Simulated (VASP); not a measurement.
# C (R-3m) in VASP: notebook

The runs below take C through single point, relaxation of cell and atoms, with PBE.

All numbers are computed with VASP 6.6.1; they aren't measurements. Logs are shortened: lines on timing, memory, paths and dates and some standing lists are left out, and cuts for length are marked.

**1. The cell of the first run**

Symmetry: R-3m, No. 166, trigonal system. Conventional cell: a = 2.467 Å, b = 2.467 Å, c = 12.632 Å, α = 90.00°, β = 90.00°, γ = 120.00°. C (site symmetry 3m) has 3 C at 1.42 Å within 1.9 Å.

**2. Single point, PBE**

INCAR reads:

```
SYSTEM = C
  ALGO = Normal
  EDIFF = 1E-7
  ENCUT = 520
  GGA = PE
  ISIF = 2
  ISMEAR = 0
  LASPH = .True.
  LCHARG = .True.
  LELF = .True.
  LREAL = .False.
  LVHAR = .True.
  LWAVE = .False.
  NBANDS = 11
  NELM = 100
  PREC = Accurate
  SIGMA = 0.01
```

KPOINTS reads:

```
k-points
0
Gamma
  18 18 18
  0 0 0
```

POSCAR reads:

```
C
1.0
    1.2332696267      0.7120285510      4.2105576886
   -1.2332696267      0.7120285510      4.2105576886
    0.0000000000     -1.4240571019      4.2105576886
C
2
Direct
    0.1666605062      0.1666605062      0.1666605062
    0.8333394938      0.8333394938      0.8333394938
```

Potentials or basis: VASP PAW PBE potentials, release 64 (C).

Launch:

```bash
$ cat potpaw_PBE.64/C/POTCAR > POTCAR
$ mpirun -np 1 vasp_std > vasp.out
```

OUTCAR:

```text
SYSTEM = C
   EDIFF = 1E-7
   ENCUT = 520
   GGA = PE
   ISIF = 2
   ISMEAR = 0
   LASPH = .True.
   LREAL = .False.
   NELM = 100
   PREC = Accurate

 ion  position               nearest neighbor table
   1  0.167  0.167  0.167-   2 1.42   2 1.42   2 1.42
   2  0.833  0.833  0.833-   1 1.42   1 1.42   1 1.42

  LATTYP: Found a trigonal (rhomboedric) cell.
 ALAT       =     4.4448548546
 COS(alpha) =     0.8460318472

  Lattice vectors:

 A1 = (   1.2332696267,   0.7120285510,   4.2105576886)
 A2 = (  -1.2332696267,   0.7120285510,   4.2105576886)
 A3 = (   0.0000000000,  -1.4240571019,   4.2105576886)

Analysis of symmetry for initial positions (statically):
=====================================================================
 Subroutine PRICEL returns:
 Original cell was already a primitive cell.

 Routine SETGRP: Setting up the symmetry group for a
 trigonal (rhombohedral) supercell.

 Subroutine GETGRP returns: Found 12 space group operations
 (whereof 12 operations were pure point group operations)
 out of a pool of 12 trial point group operations.

The static configuration has the point symmetry D_3d.

Analysis of symmetry for dynamics (positions and initial velocities):
=====================================================================
 Subroutine PRICEL returns:
 Original cell was already a primitive cell.

 Routine SETGRP: Setting up the symmetry group for a
 trigonal (rhombohedral) supercell.

 Subroutine GETGRP returns: Found 12 space group operations
 (whereof 12 operations were pure point group operations)
 out of a pool of 12 trial point group operations.

The dynamic configuration has the point symmetry D_3d.

 Subroutine INISYM returns: Found 12 space group operations
 (whereof 12 operations are pure point group operations),
 and found     1 'primitive' translations

----------------------------------------------------------------------------------------

                                     Primitive cell

  volume of cell :      22.1843

  direct lattice vectors                    reciprocal lattice vectors
     1.233269627  0.712028551  4.210557689     0.405426347  0.234073011  0.079166077
    -1.233269627  0.712028551  4.210557689    -0.405426347  0.234073011  0.079166077
     0.000000000 -1.424057102  4.210557689     0.000000000 -0.468146022  0.079166077

  length of vectors
     4.444854855  4.444854855  4.444854855     0.474792550  0.474792550  0.474792550

  position of ions in fractional coordinates (direct lattice)
     0.166660506  0.166660506  0.166660506
     0.833339494  0.833339494  0.833339494

  ion indices of the primitive-cell ions
   primitive index   ion index
                 1           1
                 2           2

----------------------------------------------------------------------------------------

 KPOINTS: k-points

Automatic generation of k-mesh.
 Grid dimensions read from file:
 generate k-points for:   18   18   18

 Generating k-lattice:

  Cartesian coordinates                     Fractional coordinates (reciprocal lattice)
     0.022523686  0.013004056  0.004398115     0.055555556  0.000000000  0.000000000
    -0.022523686  0.013004056  0.004398115     0.000000000  0.055555556  0.000000000
     0.000000000 -0.026008112  0.004398115     0.000000000  0.000000000  0.055555556

  Length of vectors
     0.026377364  0.026377364  0.026377364

  Shift w.r.t. Gamma in fractional coordinates (k-lattice)
     0.000000000  0.000000000  0.000000000

 Subroutine IBZKPT returns following result:
 ===========================================

 Found    580 irreducible k-points:

 Following reciprocal coordinates:
            Coordinates               Weight
  0.000000  0.000000  0.000000      1.000000
  0.055556  0.000000 -0.000000      6.000000
  0.111111  0.000000 -0.000000      6.000000
  0.166667 -0.000000  0.000000      6.000000
  0.222222 -0.000000  0.000000      6.000000
  0.277778  0.000000  0.000000      6.000000
[... 16 lines left out ...]
 -0.277778  0.055556  0.000000     12.000000
 -0.222222  0.055556  0.000000     12.000000
 [... further k-points ...]
   k-points           NKPTS =    580   k-points in BZ     NKDIM =    580   number of bands    NBANDS=     11
   number of dos      NEDOS =    301   number of ions     NIONS =      2
   total plane-waves  NPLWV =  46656
   dimension x,y,z NGX =    36 NGY =   36 NGZ =   36
   dimension x,y,z NGXF=    72 NGYF=   72 NGZF=   72
   ions per type =               2
   NGX,Y,Z   is equivalent  to a cutoff of  13.46, 13.46, 13.46 a.u.
   NGXF,Y,Z  is equivalent  to a cutoff of  26.93, 26.93, 26.93 a.u.
 SYSTEM =  C
   PREC   = accura    normal or accurate (medium, high low for compatibility)
   ISTART =      0    job   : 0-new  1-cont  2-samecut
   ICHARG =      2    charge: 1-file 2-atom 10-const
   ISPIN  =      1    spin polarized calculation?
   LNONCOLLINEAR =      F non collinear calculations
   LSORBIT =      F    spin-orbit coupling
   LASPH  =      T    aspherical Exc in radial PAW
   ENCUT  =  520.0 eV  38.22 Ry    6.18 a.u.   8.26  8.26  8.26*2*pi/ulx,y,z
   NELM   =    100;   NELMIN=  2; NELMDL= -5     # of ELM steps
   EDIFF  = 0.1E-06   stopping-criterion for ELM
   LREAL  =      F    real-space projection
   EDIFFG = 0.1E-05   stopping-criterion for IOM
   NSW    =      0    number of steps for IOM
   IBRION =     -1    ionic relax: 0-MD 1-quasi-New 2-CG
   NFREE  =      0    steps in history (QN), initial steepest desc. (CG)
   ISIF   =      2    stress and relaxation
   ISYM   =      2    0-nonsym 1-usesym 2-fastsym
   POTIM  = 0.5000    time-step for ionic-motion
   TEBEG  =    0.0;   TEEND  =   0.0 temperature during run
   PSTRESS=    0.0 pullay stress
   NELECT =       8.0000    total number of electrons
   NUPDOWN=      -1.0000    fix difference up-down
   EMIN   =  10.00;   EMAX   =-10.00  energy-range for DOS
   EFERMI =   0.00;   METHOD = LEGACY
   ISMEAR =     0;   SIGMA  =   0.01  broadening in eV -4-tet -1-fermi 0-gaus
   EFERMI_NEDOS =   21; number of points for ismear=-14 and -15
   IALGO  =     38    algorithm
   IMIX   =      4    mixing-type and parameters
     AMIX     =   0.40;   BMIX     =  1.00
     AMIX_MAG =   1.60;   BMIX_MAG =  1.00
  volume/ion in A,a.u.               =      11.09        74.85
  Fermi-wavevector in a.u.,A,eV,Ry     =   1.165260  2.202022 18.474401  1.357830
  Thomas-Fermi vector in A             =   2.301788
   LORBIT       =      0    0 simple, 1 ext, 2 COOP (PROOUT), +10 PAW based schemes
   GGA     = PE    functional components
   LHFCALC =     F    Hartree Fock is set to
   AEXX    =    0.0000 exact exchange contribution
   IVDW    =     0    specifies the selected vdW correction
   LEPSILON=     F    determine dielectric tensor
   LRPA    =     F    only Hartree local field effects (RPA)
 non-spin polarized calculation
 Gauss-broadening in eV      SIGMA  =   0.01
  energy-cutoff  :      520.00
  volume of cell :       22.18
 maximum number of plane-waves:       613
 NGX is ok and might be reduce to    36

 number of electron       8.0000000 magnetization

 Free energy of the ion-electron system (eV)
  ---------------------------------------------------
  ext. energy  EPLUGINS =         0.00000000
  ---------------------------------------------------
  free energy    TOTEN  =       -18.45205903 eV

  energy without entropy =      -18.45205903  energy(sigma->0) =      -18.45205903

 E-fermi :   2.8963     XC(G=0):  -8.8006

 val. band max:        2.8079623022   @ k =  -0.3333   0.3333   0.0000
 cond. band min:       2.9524646665   @ k =  -0.3333   0.3333   0.0000
 fundamental gap:      0.1445023643
 Fermi energy:         2.8962969055

 k-point     1 :       0.0000    0.0000    0.0000
  band No.  band energies     occupation
      1     -16.6545      2.00000
      2      -4.4619      2.00000
      3      -0.1626      2.00000
      4      -0.1626      2.00000
      5       6.0010      0.00000
      6      11.1871      0.00000
      7      11.1871      0.00000
      8      14.2850      0.00000
      9      15.3724      0.00000
     10      20.0703      0.00000
     11      25.4046      0.00000

 k-point     2 :       0.0556    0.0000   -0.0000
  band No.  band energies     occupation
      1     -16.5813      2.00000
      2      -4.3779      2.00000
      3      -0.4602      2.00000
      4      -0.3187      2.00000
      5       6.1037      0.00000
      6      11.2276      0.00000
      7      11.5020      0.00000
      8      14.0291      0.00000
      9      15.5041      0.00000
     10      20.0799      0.00000
     11      25.6452      0.00000

 k-point     3 :       0.1111    0.0000   -0.0000
  band No.  band energies     occupation
      1     -16.3622      2.00000
      2      -4.1266      2.00000
      3      -1.2774      2.00000
      4      -0.7334      2.00000
      5       6.4118      0.00000
      6      11.2723      0.00000
      7      12.3894      0.00000
      8      13.3039      0.00000
      9      15.9285      0.00000
     10      20.0942      0.00000
     11      26.2605      0.00000

 k-point     4 :       0.1667   -0.0000    0.0000
  band No.  band energies     occupation
      1     -15.9981      2.00000
      2      -3.7111      2.00000
      3      -2.4509      2.00000
      4      -1.2915      2.00000
      5       6.9244      0.00000
      6      11.2138      0.00000
      7      12.2080      0.00000
      8      13.7216      0.00000
      9      16.6494      0.00000
     10      20.0770      0.00000
     11      26.2773      0.00000

 k-point     5 :       0.2222   -0.0000    0.0000
  band No.  band energies     occupation
      1     -15.4912      2.00000
      2      -3.8246      2.00000
      3      -3.1373      2.00000
      4      -1.8847      2.00000
      5       7.6383      0.00000
      6      10.8567      0.00000
      7      11.0493      0.00000
      8      15.3654      0.00000
      9      17.5531      0.00000
     10      19.9762      0.00000
     11      24.7905      0.00000
[... 211 lines left out ...]
 k-point    21 :      -0.3889    0.0556    0.0000
  band No.  band energies     occupation
      1     -12.6163      2.00000
      2      -8.8124      2.00000
      3      -3.6131      2.00000
      4      -0.1207      2.00000
      5       5.6842      0.00000
      6      10.6691      0.00000
      7      11.6453      0.00000
      8      16.5920      0.00000
      9      19.0500      0.00000
     10      21.3818      0.00000
     11      23.5933      0.00000

 k-point    22 :      -0.3333    0.0556   -0.0000
  band No.  band energies     occupation
      1     -13.5747      2.00000
      2      -7.4406      2.00000
      3      -3.3281      2.00000
      4      -1.0320      2.00000
      5       7.0228      0.00000
      6      10.2142      0.00000
      7      10.8807      0.00000
      8      17.7456      0.00000
      9      19.0129      0.00000
     10      20.4265      0.00000
     11      23.0513      0.00000

 k-point    23 :      -0.2778    0.0556    0.0000
  band No.  band energies     occupation
      1     -14.4188      2.00000
      2      -6.0033      2.00000
      3      -2.9139      2.00000
      4      -1.9242      2.00000
      5       8.5008      0.00000
      6       9.0663      0.00000
      7      11.0468      0.00000
      8      17.2911      0.00000
      9      19.0581      0.00000
     10      19.7693      0.00000
     11      23.2690      0.00000

 k-point    24 :      -0.2222    0.0556    0.0000
  band No.  band energies     occupation
      1     -15.1327      2.00000
      2      -4.5546      2.00000
      3      -2.7132      2.00000
      4      -2.3901      2.00000
      5       8.0591      0.00000
      6      10.0180      0.00000
      7      11.2529      0.00000
      8      15.7541      0.00000
      9      18.5257      0.00000
     10      19.7868      0.00000
     11      24.0410      0.00000

 [... further k-points ...]
[... 5 lines left out ...]
  --------------------------------------------------------------------------------------
  -------------------------------------------------------------------------------------
  Total        0.0768774      0.0768774     -0.0030815      0.0000000     -0.0000000      0.0000000
  in kB        5.5521751      5.5521751     -0.2225495      0.0000000     -0.0000000      0.0000000
  external PRESSURE =       3.6272669 kB  Pullay stress =       0.0000000 kB

 VOLUME and BASIS-vectors are now :
 -----------------------------------------------------------------------------
  energy-cutoff  :      520.00
  volume of cell :       22.18
      direct lattice vectors                 reciprocal lattice vectors
     1.233269627  0.712028551  4.210557689     0.405426347  0.234073011  0.079166077
    -1.233269627  0.712028551  4.210557689    -0.405426347  0.234073011  0.079166077
     0.000000000 -1.424057102  4.210557689     0.000000000 -0.468146022  0.079166077

 POSITION                                       TOTAL-FORCE (eV/Angst)
 -----------------------------------------------------------------------------------
      0.00000      0.00000      2.10520         0.000000     -0.000000     -0.000050
      0.00000      0.00000     10.52647         0.000000      0.000000      0.000050
 -----------------------------------------------------------------------------------
    total drift:                                0.000000     -0.000000      0.000000

  FREE ENERGIE OF THE ION-ELECTRON SYSTEM (eV)
  ---------------------------------------------------
  free  energy   TOTEN  =       -18.4520590319 eV

  energy  without entropy=      -18.4520590319  energy(sigma->0) =      -18.45205903
```

It took 6.6 min on 1 thread of Intel Xeon 6975P-C (Granite Rapids), shared host; peak memory 0.27 GiB.

Results:

```
Free energy : -18.4521 eV
Pressure    : 0.4 GPa
```

Stress tensor (GPa, compression positive):
```
 0.56  0.00  0.00
 0.00  0.56  0.00
 0.00  0.00 -0.02
```

Caveat: this functional lacks dispersion, which binds layers or chains, so the pressure and a relaxed spacing across them are unreliable.

**3. Relaxation of cell and atoms, PBE**

This run uses another cell than the first one, of 10.18 Å³/atom.

INCAR reads:

```
SYSTEM = C
  PREC = Accurate
  ENCUT = 600
  EDIFF = 1E-6
  ISMEAR = 0
  SIGMA = 0.01
  LREAL = .FALSE.
  LASPH = .TRUE.
  NELM = 100
  ALGO = Normal
  ISIF = 3
  LWAVE = .FALSE.
  LCHARG = .FALSE.
  GGA = PE
  IBRION = 2
  NSW = 100
  EDIFFG = -0.005
```

KPOINTS reads:

```
regular mesh
0
G
  18 18 18
  0 0 0
```

POSCAR reads:

```
C
1.0
    1.2334206865      0.7121157654      3.8619257882
   -1.2334206865      0.7121157654      3.8619257882
    0.0000000000     -1.4242315308      3.8619257882
C
2
Direct
    0.1666296285      0.1666296285      0.1666296285
    0.8333703715      0.8333703715      0.8333703715
```

Potentials or basis: VASP PAW PBE potentials, release 64 (C).

Launch:

```bash
$ cat potpaw_PBE.64/C/POTCAR > POTCAR
$ mpirun -np 1 vasp_std > vasp.out
```

Wall time 46 min (1 thread of Intel Xeon 6975P-C (Granite Rapids), shared host); peak memory 0.26 GiB.

Results (log left out):

```yaml
Free_energy: -18.4546 eV
Relaxed_volume: 10.40 Å³/atom
Relaxed_cell: a = 4.197 Å, b = 4.197 Å, c = 4.197 Å, α = 34.18°, β = 34.18°, γ = 34.18°
Space_group_after_relaxing_to_0.1_Å: R-3m (No. 166)
Energy_gained_by_relaxing: 0.2 meV/atom
Ionic_steps: 45
Pressure_after_relaxing: 0.0 GPa
```

The path:
```csv
step,energy change (eV),largest force (eV/Å),pressure (GPa),volume (Å³)
1,0.0000,0.0091,0.06,20.35
3,0.0000,0.0154,0.16,20.37
5,-0.0001,0.0156,-0.04,20.42
7,-0.0001,0.0157,-0.20,20.47
9,-0.0001,0.0150,-0.26,20.48
11,-0.0001,0.0081,-0.24,20.53
13,-0.0002,0.0001,-0.02,20.58
15,-0.0002,0.0003,-0.03,20.58
17,-0.0002,0.0005,0.07,20.58
19,-0.0002,0.0007,0.16,20.58
21,-0.0002,0.0006,0.11,20.58
23,-0.0002,0.0005,0.10,20.59
25,-0.0002,0.0002,0.01,20.62
27,-0.0003,0.0018,-0.15,20.68
29,-0.0003,0.0024,-0.19,20.71
31,-0.0003,0.0027,-0.20,20.72
33,-0.0003,0.0028,-0.22,20.74
35,-0.0003,0.0035,-0.20,20.82
37,-0.0003,0.0035,-0.16,20.82
39,-0.0003,0.0027,-0.09,20.81
41,-0.0003,0.0023,-0.03,20.80
43,-0.0003,0.0026,-0.05,20.81
45,-0.0003,0.0014,0.00,20.81
```

Final structure:
```yaml
crystal:
  lattice:
    - [1.23345, 0.71213, 3.94836]
    - [-1.23345, 0.71213, 3.94836]
    - [0.00000, -1.42427, 3.94836]
  atoms:
    - { symbol: C, position: [0.16666, 0.16666, 0.16666] }
    - { symbol: C, position: [0.83334, 0.83334, 0.83334] }
```

Caveat: this functional lacks dispersion, which binds layers or chains, so the pressure and a relaxed spacing across them are unreliable. Zero-point motion and thermal expansion aren't in these numbers.

**4. Single point, PBE**

INCAR reads:

```
ALGO = Normal
EDIFF = 1E-6
ENCUT = 520
GGA = PE
ISIF = 2
ISMEAR = 0
LASPH = T
LCHARG = F
LREAL = F
LWAVE = F
NBANDS = 11
NELM = 100
PREC = Accurate
SIGMA = 0.01
```

KPOINTS reads:

```
k-points
0
Gamma
  18 18 18
```

POSCAR reads:

```
C
1.0
    1.2332696267      0.7120285510      4.2105576886
   -1.2332696267      0.7120285510      4.2105576886
    0.0000000000     -1.4240571019      4.2105576886
C
2
Direct
    0.1666605062      0.1666605062      0.1666605062
    0.8333394938      0.8333394938      0.8333394938
```

Launch:

```bash
$ cat potpaw_PBE.64/C/POTCAR > POTCAR
$ mpirun -np 1 vasp_std > vasp.out
```

Wall time 4.3 min (1 thread of Intel Xeon 6975P-C (Granite Rapids), shared host); peak memory 0.26 GiB.

The run converged. Its results:

```yaml
Free_energy: -18.4521 eV
Pressure: 0.4 GPa
```

Stress tensor (GPa, compression positive):
```
 0.56  0.00  0.00
 0.00  0.56  0.00
 0.00  0.00 -0.02
```

Caveat: this functional lacks dispersion, which binds layers or chains, so the pressure and a relaxed spacing across them are unreliable.
